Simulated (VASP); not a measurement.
Fe:

```
CELL_PARAMETERS angstrom
-1.43325 1.43325 1.43325
1.43325 -1.43325 1.43325
1.43325 1.43325 -1.43325
ATOMIC_POSITIONS crystal
Fe 0.00000 0.00000 0.00000
```

```yaml
Program: VASP 6.6.1
Task: relaxation of cell and atoms
Functional: PBEsol
Potentials_or_basis: VASP PAW PBE potentials, release 64 (Fe)
Cutoff: 600 eV
k_mesh: 25 × 25 × 25
Occupations: fermi-dirac, width 0.05 eV
Spin: collinear spin, ferromagnetic start
Starting_moments: "[2.5] μB"
```

At the start: pressure -15.0 GPa; volume 11.78 Å³/atom.

Question: Where does the relaxation end?

Answer: Over 11 steps the energy falls by 49.8 meV/atom and the volume is 10.82 Å³/atom (-8.1 %); space group Im-3m (No. 229, to 0.1 Å) before and after; moment 2.11 μB per cell.

The path:
```tsv
step	energy change (eV)	largest force (eV/Å)	pressure (GPa)	volume (Å³)
1	0.0000	0.0000	-15.01	11.78
2	0.0023	0.0000	21.51	9.99
3	-0.0498	0.0000	-0.31	10.83
4	-0.0498	0.0000	0.05	10.82
5	-0.0498	0.0000	-0.08	10.82
6	-0.0498	0.0000	0.11	10.82
7	-0.0498	0.0000	-0.05	10.82
8	-0.0498	0.0000	0.20	10.82
9	-0.0498	0.0000	-0.16	10.82
10	-0.0498	0.0000	0.08	10.82
11	-0.0498	0.0000	-0.02	10.82
```

Final structure:
```cif
data_structure
_symmetry_space_group_name_H-M 'P 1'
_symmetry_Int_Tables_number 1
_cell_length_a 2.4132
_cell_length_b 2.4132
_cell_length_c 2.4132
_cell_angle_alpha 109.471
_cell_angle_beta 109.471
_cell_angle_gamma 109.471
_cell_volume 10.82
loop_
_atom_site_label
_atom_site_type_symbol
_atom_site_fract_x
_atom_site_fract_y
_atom_site_fract_z
_atom_site_occupancy
Fe1 Fe 0.00000 0.00000 0.00000 1
```

Caveat: the PAW data sets were made with another functional, which shifts forces and pressure a little.

Time and hardware: the PBEsol cell relaxation behind this took 3.5 min of wall time on one MPI rank of AMD EPYC 9R45 (Zen 5). The command was `mpirun -np 1 vasp_std > vasp.out`. The host was shared with other jobs.
